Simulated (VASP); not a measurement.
Here is a VASP 6.6.1 calculation.

The input INCAR:

```
PREC = Accurate
ENCUT = 520
EDIFF = 1E-6
ISMEAR = -1
SIGMA = 0.1
LREAL = F
LASPH = T
NELM = 80
ALGO = Normal
ISIF = 2
LWAVE = F
LCHARG = F
GGA = CA
NBANDS = 25
```

File KPOINTS:

```
regular mesh
0
Gamma
  11 11 11
```

The input POSCAR:

```
Nb2Pd
1.0
    0.0000000000      2.2011360998      6.7078146427
    1.8653864266      0.0000000000      6.7078146427
    1.8653864266      2.2011360998      0.0000000000
Nb Pd
2 1
Direct
    0.3376730000      0.3376730000      0.6623270000
    0.6623270000      0.6623270000      0.3376730000
    0.0000000000      0.0000000000      0.0000000000
```

Potentials or basis: VASP PAW LDA potentials, release 64 (Nb_sv, Pd).

Command:

```console
$ cat potpaw_LDA.64/Nb_sv/POTCAR potpaw_LDA.64/Pd/POTCAR > POTCAR
$ mpirun -np 1 vasp_std > vasp.out
```

(1) What does it give for the pressure?

(2) Predict the largest force.

(3) Predict the band gap on the k mesh.

## Answers

(1) -21.6 GPa.

(2) 0.024 eV/Å.

(3) zero (bands 18 and 19 overlap by 1.70 eV).

Caveat: the cell stands under tension.

Cost: the LDA single point behind this (3 atoms in its input) took 6.7 min of wall time on one MPI rank of Intel Xeon 8481C. The host was shared with other jobs.
